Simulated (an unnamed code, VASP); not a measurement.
Rh in VASP and in the unnamed code

```xyz
2
Lattice="2.6900 0.0000 0.0000 -1.3450 2.3296 0.0000 0.0000 0.0000 4.3621" Properties=species:S:1:pos:R:3 pbc="T T T"
Rh    1.3450    0.7765    3.2715
Rh    0.0000    1.5531    1.0905
```

Change from the starting cell: strain -0.015 along x and y, -0.015 along z, atoms carried along.

Alike in both runs: task single point; functional PBEsol; k mesh 18 × 18 × 12; occupations gaussian, width 0.15 eV; no spin polarisation.

|  | VASP | unnamed code |
| --- | --- | --- |
| version | VASP 6.6.1 | unnamed code |
| potentials or method | VASP PAW PBE potentials, release 64 (Rh_pv) | scalar-relativistic, plane waves, PAW |
| plane-wave cutoff (eV) | 520 | 420 |
| valence electrons in the cell | 30 | 34 |

VASP gave:

* gap on the k mesh at the Fermi level (eV): none
* pressure (GPa): -2.5
* traceless stress, the component that is largest in VASP (GPa): -1.16

Problem. Which values does the unnamed code return?

Solution. gap on the k mesh at the Fermi level (eV): none; pressure (GPa): -2.4; traceless stress, the component that is largest in VASP (GPa): -1.17.

VASP's potentials were made for PBE, not for PBEsol. A gap of «none» marks a metal or a gap that the smearing closes. VASP's potentials hold 30 valence electrons a cell and the unnamed code's 34, so a difference there can come from the potentials and not from the codes.

Cost of the runs:

|  | VASP | unnamed code |
| --- | --- | --- |
| wall time | not given | 5.8 s |
| run on | 1 core | 1 thread |
| processor | AMD EPYC 9R45 (Zen 5) | AMD EPYC 7R43 (Zen 3) |
| launch command | `mpirun -np 1 vasp_std > vasp.out` | `dft run input.yaml --threads 1 --pin off --max-ram 2560MiB --backend cpu --events-out ev --progress --plain --runs-dir out` |

Each run was timed once on a host shared with other jobs, which can slow it. A time includes anything else that the run computed. The unnamed code was a development build.
